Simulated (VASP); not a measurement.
ZrO2, 3 atoms in the cell. The cell holds a slab with vacuum, 3 atoms: a = 3.266 Å, b = 3.266 Å, c = 32.000 Å, α = 90.00°, β = 90.00°, γ = 120.00°. 

```yaml
Program: VASP 6.6.1
Task: single point
Functional: PBE
Dispersion: D3(BJ)
Potentials_or_basis: VASP PAW PBE potentials, release 64 (Zr_sv, O)
Cutoff: 520 eV
k_mesh: 9 × 9 × 1
Occupations: gaussian, width 0.02 eV
Spin: no spin polarisation
Dipole_correction: yes
Further_INCAR_settings: ALGO = Normal; EDIFF = 1e-06; NBANDS = 19; NELMDL = -8
```

Potentials or basis: VASP PAW PBE potentials, release 64 (Zr_sv, O).

Command:

```console
$ cat potpaw_PBE.64/Zr_sv/POTCAR potpaw_PBE.64/O/POTCAR > POTCAR
$ mpirun -np 1 vasp_std > vasp.out
```

Hardware: 1 thread of Intel(R) Xeon(R) Processor (Emerald Rapids), with other jobs on the host.

How long does it take, and how much memory?

Run time: 76 s on 1 thread of Intel(R) Xeon(R) Processor (Emerald Rapids) (shared host), peak memory 0.37 GiB. Counts: scf iterations 25, k points 12.
